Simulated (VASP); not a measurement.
Input of a VASP 6.6.1 run:

INCAR

```
ALGO     = Normal         # electronic algorithm
EDIFF    = 1E-6           # SCF threshold, eV
ENCUT    = 600            # plane-wave cutoff, eV
GGA      = PE             # functional
GGA_COMPAT= F            
ISIF     = 2              # what is computed and relaxed
ISMEAR   = 0              # smearing method
LASPH    = T              # aspherical terms in the spheres
LCHARG   = F              # write CHGCAR
LMAXMIX  = 6              # l up to which the mixer works
LREAL    = F              # projectors in reciprocal space
LWAVE    = F              # write WAVECAR
NBANDS   = 28             # bands
NELM     = 200            # most SCF steps
PREC     = Accurate       # precision mode
SIGMA    = 0.1            # smearing width, eV
```

The input KPOINTS:

```
k-points
0
Gamma
  6 6 4
```

The input POSCAR:

```
NdGaO2
1.0
    3.4860730400      0.0000000000      0.0000000000
    0.0000000000      3.4860730400      0.0000000000
    0.0000000000      0.0000000000      4.9302792200
Nd Ga O
1 1 2
Direct
    0.0000000000      0.0000000000      0.0000000000
    0.5000000000      0.5000000000      0.5000000000
    0.5000000000      0.5000000000      0.0000000000
    0.0000000000      0.0000000000      0.5000000000
```

Potentials or basis: VASP PAW PBE potentials, release 64 (Nd, Ga_d, O).

The run is started by

```console
$ cat potpaw_PBE.64/Nd/POTCAR potpaw_PBE.64/Ga_d/POTCAR potpaw_PBE.64/O/POTCAR > POTCAR
$ mpirun -np 1 vasp_std > vasp.out
```

**Question.** Predict the band gap on the k mesh.

**Answer.** Zero (an odd number of electrons rules out a gap without spin polarisation).

**Question.** Estimate the pressure.

**Answer.** -0.3 GPa.

Stress tensor (GPa, compression positive):
```
 1.36  0.00  0.00
 0.00  1.36  0.00
 0.00  0.00 -3.60
```

Caveat: spin-orbit coupling is left out, which moves the levels of the heavy elements; an odd number of electrons without spin polarisation forces a metal; a magnetic or distorted state may lie lower; the run has no spin polarisation; semilocal functionals describe open f shells poorly, which spoils levels, moments and volumes. Spin polarisation is off, so any magnetic state and its effect on volume and gap are missing.

The PBE single point behind this (4 atoms in its input) took 87 s on one MPI rank of Intel Xeon (Emerald Rapids). The host was shared with other jobs.
